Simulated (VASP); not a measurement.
# TiCo2 (Fd-3m) in VASP: notebook, part 2 of 2

VASP 6.6.1. The steps go on from the part before.

## 4. Relaxation of cell and atoms, LDA

This run uses another cell than the first one, of 11.38 Å³/atom.

File INCAR:

```
PREC = Accurate
ENCUT = 600
EDIFF = 1E-6
ISMEAR = -1
SIGMA = 0.15
LREAL = False
LASPH = True
NELM = 60
ALGO = Fast
ISIF = 3
LWAVE = False
LCHARG = False
IBRION = 2
NSW = 80
EDIFFG = -0.001
```

File KPOINTS:

```
Automatic mesh
0
Gamma
  10 10 10
```

File POSCAR:

```
TiCo2
1.0
    0.0000000000      3.2437359214      3.2437359214
    3.2437359214      0.0000000000      3.2437359214
    3.2437359214      3.2437359214      0.0000000000
Ti Co
2 4
Direct
    0.5000000000      0.5000000000      0.5000000000
    0.7500000000      0.7500000000      0.7500000000
    0.1250000000      0.1250000000      0.1250000000
    0.6250000000      0.1250000000      0.1250000000
    0.1250000000      0.1250000000      0.6250000000
    0.1250000000      0.6250000000      0.1250000000
```

Potentials or basis: VASP PAW LDA potentials, release 64 (Ti_sv, Co).

The run is started by

```sh
cat potpaw_LDA.64/Ti_sv/POTCAR potpaw_LDA.64/Co/POTCAR > POTCAR
mpirun -np 1 vasp_std > vasp.out
```

OUTCAR:

```text
PREC = Accurate
   ENCUT = 600
   EDIFF = 1E-6
   ISMEAR = -1
   LREAL = False
   LASPH = True
   NELM = 60
   ISIF = 3
   IBRION = 2
   NSW = 80
   EDIFFG = -0.001

 ion  position               nearest neighbor table
   1  0.500  0.500  0.500-   5 2.69   6 2.69   4 2.69   5 2.69   4 2.69   6 2.69   3 2.69   3 2.69
                             3 2.69   4 2.69   5 2.69   6 2.69   2 2.81   2 2.81   2 2.81   2 2.81
   2  0.750  0.750  0.750-   4 2.69   6 2.69   4 2.69   5 2.69   5 2.69   6 2.69   3 2.69   6 2.69
                             3 2.69   3 2.69   4 2.69   5 2.69   1 2.81   1 2.81   1 2.81   1 2.81
   3  0.125  0.125  0.125-   4 2.29   5 2.29   6 2.29   5 2.29   6 2.29   4 2.29   1 2.69   2 2.69
                             1 2.69   2 2.69   1 2.69   2 2.69
   4  0.625  0.125  0.125-   3 2.29   5 2.29   6 2.29   3 2.29   5 2.29   6 2.29   2 2.69   1 2.69
                             2 2.69   1 2.69   1 2.69   2 2.69
   5  0.125  0.125  0.625-   3 2.29   3 2.29   4 2.29   6 2.29   6 2.29   4 2.29   1 2.69   2 2.69
                             1 2.69   2 2.69   1 2.69   2 2.69
   6  0.125  0.625  0.125-   3 2.29   5 2.29   3 2.29   4 2.29   5 2.29   4 2.29   1 2.69   2 2.69
                             1 2.69   2 2.69   1 2.69   2 2.69

  LATTYP: Found a face centered cubic cell.
 ALAT       =     6.4874718428

  Lattice vectors:

 A1 = (   0.0000000000,   3.2437359214,   3.2437359214)
 A2 = (   3.2437359214,   0.0000000000,   3.2437359214)
 A3 = (   3.2437359214,   3.2437359214,   0.0000000000)

Analysis of symmetry for initial positions (statically):
=====================================================================
 Subroutine PRICEL returns:
 Original cell was already a primitive cell.

 Routine SETGRP: Setting up the symmetry group for a
 face centered cubic supercell.

 Subroutine GETGRP returns: Found 48 space group operations
 (whereof 24 operations were pure point group operations)
 out of a pool of 48 trial point group operations.

The static configuration has the point symmetry T_d .
 The point group associated with its full space group is O_h .

Analysis of symmetry for dynamics (positions and initial velocities):
[... 146 lines left out ...]
   LHFCALC =     F    Hartree Fock is set to
   AEXX    =    0.0000 exact exchange contribution
   IVDW    =     0    specifies the selected vdW correction
   LEPSILON=     F    determine dielectric tensor
   LRPA    =     F    only Hartree local field effects (RPA)
 conjugate gradient relaxation of ions
 non-spin polarized calculation
 RMM-DIIS sequential band-by-band and
  energy-cutoff  :      600.00
  volume of cell :       68.26
 maximum number of plane-waves:      2295
 NGX is ok and might be reduce to    40
   NGX = 19   NGY = 19   NGZ = 19

--------------------------------------- Ionic step        1  -------------------------------------------

 number of electron      60.0000010 magnetization

 Free energy of the ion-electron system (eV)
  ---------------------------------------------------
  ext. energy  EPLUGINS =         0.00000000
  ---------------------------------------------------
  free energy    TOTEN  =       -52.38407490 eV

  energy without entropy =      -51.79760670  energy(sigma->0) =      -52.09084080

------------------------ aborting loop because EDIFF is reached ----------------------------------------

  FORCE on cell =-STRESS in cart. coord.  units (eV):
  Direction    XX          YY          ZZ          XY          YZ          ZX
  --------------------------------------------------------------------------------------
  -------------------------------------------------------------------------------------
  Total        0.1185965      0.1185965      0.1185965      0.0000000     -0.0000000      0.0000000
  in kB        2.7836596      2.7836596      2.7836596      0.0000000     -0.0000000      0.0000000
  external PRESSURE =       2.7836596 kB  Pullay stress =       0.0000000 kB
[... 187 lines left out ...]
--------------------------------------- Ionic step        6  -------------------------------------------

 number of electron      60.0000010 magnetization

 Free energy of the ion-electron system (eV)
  ---------------------------------------------------
  ext. energy  EPLUGINS =         0.00000000
  ---------------------------------------------------
  free energy    TOTEN  =       -52.38419316 eV

  energy without entropy =      -51.79640764  energy(sigma->0) =      -52.09030040

 E-fermi :  10.9039     XC(G=0): -13.6396

 val. band max:       10.9016346163   @ k =   0.5000   0.5000   0.0000
 cond. band min:      10.9047750032   @ k =   0.5000   0.4000   0.1000
 fundamental gap:      0.0031403869
 Fermi energy:        10.9039015841

 k-point     1 :       0.0000    0.0000    0.0000
  band No.  band energies     occupation
      1     -45.3794      2.00000
      2     -45.2517      2.00000
      3     -22.0980      2.00000
      4     -22.0980      2.00000
      5     -22.0980      2.00000
      6     -21.8405      2.00000
[... 925 lines left out ...]
     35      12.0859      0.00076
     36      12.6492      0.00002

 [... further k-points ...]
[... 5 lines left out ...]
  --------------------------------------------------------------------------------------
  -------------------------------------------------------------------------------------
  Total       -0.0047657     -0.0047657     -0.0047657     -0.0000000      0.0000000     -0.0000000
  in kB       -0.1117271     -0.1117271     -0.1117271     -0.0000000      0.0000000     -0.0000000
  external PRESSURE =      -0.1117271 kB  Pullay stress =       0.0000000 kB
[... 21 lines left out ...]
  FREE ENERGIE OF THE ION-ELECTRON SYSTEM (eV)
  ---------------------------------------------------
  free  energy   TOTEN  =       -52.3841931578 eV

  energy  without entropy=      -51.7964076379  energy(sigma->0) =      -52.09030040

 reached required accuracy - stopping structural energy minimisation
```

OSZICAR:

```text
N       E                     dE             d eps       ncg     rms          rms(c)
DAV:   1     0.626116766278E+03    0.62612E+03   -0.30629E+04  3384   0.250E+03
DAV:   2     0.161791299665E+02   -0.60994E+03   -0.59894E+03  3384   0.574E+02
[... 80 lines left out ...]
   5 F= -.52384193E+02 E0= -.52090347E+02  d E =-.118040E-03
       N       E                     dE             d eps       ncg     rms          rms(c)
DAV:   1    -0.523841942648E+02   -0.13362E-05   -0.25105E-05  5080   0.510E-02    0.944E-03
RMM:   2    -0.523841986583E+02   -0.43935E-05   -0.19079E-05  3247   0.392E-02    0.244E-02
RMM:   3    -0.523841931478E+02    0.55105E-05   -0.61998E-06  3024   0.285E-02    0.225E-03
RMM:   4    -0.523841931578E+02   -0.10003E-07   -0.12590E-06  2038   0.675E-03
   6 F= -.52384193E+02 E0= -.52090300E+02  d E =-.118260E-03
```

Run time: 8.6 min. Hardware: 1 thread of Intel Xeon 6975P-C (Granite Rapids), shared host; peak memory 0.27 GiB.

Results:

* Free energy: -52.3842 eV
* Relaxed volume: 11.39 Å³/atom
* Relaxed cell: a = 4.589 Å, b = 4.589 Å, c = 4.589 Å, α = 60.00°, β = 60.00°, γ = 60.00°
* Space group after relaxing (to 0.1 Å): Fd-3m (No. 227)
* Energy gained by relaxing: 0.0 meV/atom
* Ionic steps: 6
* Pressure after relaxing: 0.0 GPa
* Band gap on the k mesh: zero (bands 30 and 31 overlap by 0.84 eV)

The path:
```tsv
step	energy change (eV)	largest force (eV/Å)	pressure (GPa)	volume (Å³)
1	0.0000	0.0000	0.28	68.26
2	0.0000	0.0000	-0.41	68.46
3	-0.0001	0.0000	-0.06	68.35
4	-0.0001	0.0000	0.03	68.34
5	-0.0001	0.0000	-0.03	68.34
6	-0.0001	0.0000	-0.01	68.34
```

Final structure:
```
CELL_PARAMETERS angstrom
0.00000 3.24500 3.24500
3.24500 0.00000 3.24500
3.24500 3.24500 0.00000
ATOMIC_POSITIONS crystal
Ti 0.50000 0.50000 0.50000
Ti 0.75000 0.75000 0.75000
Co 0.12500 0.12500 0.12500
Co 0.62500 0.12500 0.12500
Co 0.12500 0.12500 0.62500
Co 0.12500 0.62500 0.12500
```

Levels at points of the mesh, in eV from the Fermi level:
| k point | band 28 | band 29 | band 30 | band 31 | band 32 | band 33 |
| --- | --- | --- | --- | --- | --- | --- |
| (0.00, 0.00, 0.00) | -0.67 | -0.59 | -0.59 | -0.59 | 0.89 | 0.89 |
| (0.50, 0.00, 0.00) | -0.39 | -0.39 | 0.14 | 0.14 | 0.63 | 0.63 |
| (0.50, 0.50, 0.00) | -0.60 | -0.56 | -0.56 | 0.00 | 0.00 | 0.97 |

Caveat: the run has no spin polarisation. Spin polarisation is off, so any magnetic state and its effect on volume and gap are missing.

## 5. Relaxation of cell and atoms, LDA

This run uses another cell than the first one, of 11.38 Å³/atom.

File INCAR:

```
SYSTEM = TiCo2
PREC = Accurate
ENCUT = 600
EDIFF = 1E-6
ISMEAR = 0
SIGMA = 0.1
LREAL = .False.
LASPH = .True.
NELM = 80
ALGO = Fast
ISIF = 3
LWAVE = .False.
LCHARG = .False.
IBRION = 2
NSW = 100
EDIFFG = -0.005
```

File KPOINTS:

```
regular mesh
0
Gamma
  10 10 10
  0 0 0
```

POSCAR, as its differences from that of step 4:

```diff
@@ -2,5 +2,5 @@
 1.0
-    0.0000000000      3.2437359214      3.2437359214
-    3.2437359214      0.0000000000      3.2437359214
-    3.2437359214      3.2437359214      0.0000000000
+    0.0000000000      3.2442710342      3.2442710342
+    3.2442710342      0.0000000000      3.2442710342
+    3.2442710342      3.2442710342      0.0000000000
 Ti Co
```

The run is started by

```sh
cat potpaw_LDA.64/Ti_sv/POTCAR potpaw_LDA.64/Co/POTCAR > POTCAR
mpirun -np 1 vasp_std > vasp.out
```

Run time: 5.4 min. Hardware: 1 thread of Intel Xeon 6975P-C (Granite Rapids), shared host; peak memory 0.28 GiB.

Results (log left out):

| Property | Result |
| --- | --- |
| Free energy | -52.1139 eV |
| Relaxed volume | 11.35 Å³/atom |
| Relaxed cell | a = 4.583 Å, b = 4.583 Å, c = 4.583 Å, α = 60.00°, β = 60.00°, γ = 60.00° |
| Space group after relaxing (to 0.1 Å) | Fd-3m (No. 227) |
| Energy gained by relaxing | 0.1 meV/atom |
| Ionic steps | 3 |
| Pressure after relaxing | 0.1 GPa |
| Band gap on the k mesh | zero (bands 30 and 31 overlap by 0.82 eV) |

Step by step:
```tsv
step	energy change (eV)	largest force (eV/Å)	pressure (GPa)	volume (Å³)
1	0.0000	0.0000	-0.74	68.29
2	0.0007	0.0000	1.25	67.78
3	-0.0005	0.0000	0.05	68.08
```

Final structure:
```xyz
6
Lattice="0.0000 3.2409 3.2409 3.2409 0.0000 3.2409 3.2409 3.2409 0.0000" Properties=species:S:1:pos:R:3 pbc="T T T"
Ti    3.2409    3.2409    3.2409
Ti    4.8614    4.8614    4.8614
Co    0.8102    0.8102    0.8102
Co    0.8102    2.4307    2.4307
Co    2.4307    2.4307    0.8102
Co    2.4307    0.8102    2.4307
```

Levels at points of the mesh, in eV from the Fermi level:
| k point | band 27 | band 28 | band 29 | band 30 | band 31 | band 32 | band 33 | band 34 |
| --- | --- | --- | --- | --- | --- | --- | --- | --- |
| (0.00, 0.00, 0.00) | -0.68 | -0.68 | -0.60 | -0.60 | -0.60 | 0.89 | 0.89 | 0.89 |
| (0.50, 0.00, 0.00) | -0.67 | -0.40 | -0.40 | 0.10 | 0.10 | 0.59 | 0.59 | 0.89 |
| (0.50, 0.50, 0.00) | -0.62 | -0.62 | -0.57 | -0.57 | -0.03 | -0.03 | 0.94 | 0.94 |

Caveat: the run has no spin polarisation. LDA usually gives volumes a few per cent too small.
